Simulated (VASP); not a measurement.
A run of VASP 6.6.1:

Contents of INCAR:

```
SYSTEM = SrO
PREC = Accurate ; ENCUT = 520
EDIFF = 1E-6 ; ISMEAR = -1
SIGMA = 0.03 ; LREAL = .False.
LASPH = .True. ; NELM = 60
ALGO = Normal ; ISIF = 2
LWAVE = .False. ; LCHARG = .False.
GGA = PE ; NBANDS = 15
```

The input KPOINTS:

```
regular mesh
0
Gamma
  13 13 13
  0 0 0
```

Contents of POSCAR:

```
SrO
1.0
    0.0259740641      2.5974064114      2.5974064114
    2.5974064114      0.0259740641      2.5974064114
    2.6233804756      2.6233804756      0.0000000000
Sr O
1 1
Direct
    0.0000000000      0.0000000000      0.0000000000
    0.5000000000      0.5000000000      0.5000000000
```

Potentials or basis: VASP PAW PBE potentials, release 64 (Sr_sv, O).

Command:

```bash
$ cat potpaw_PBE.64/Sr_sv/POTCAR potpaw_PBE.64/O/POTCAR > POTCAR
$ mpirun -np 1 vasp_std > vasp.out
```

Hardware: 1 thread of Intel(R) Xeon(R) 6975P-C (Granite Rapids), with other jobs on the host.

**Question.** Estimate the wall time of this run.

**Answer.** Run time: 88 s on 1 thread of Intel(R) Xeon(R) 6975P-C (Granite Rapids), with other jobs on the host, peak memory 0.3 GiB. Counts: scf iterations 13, k points 343.
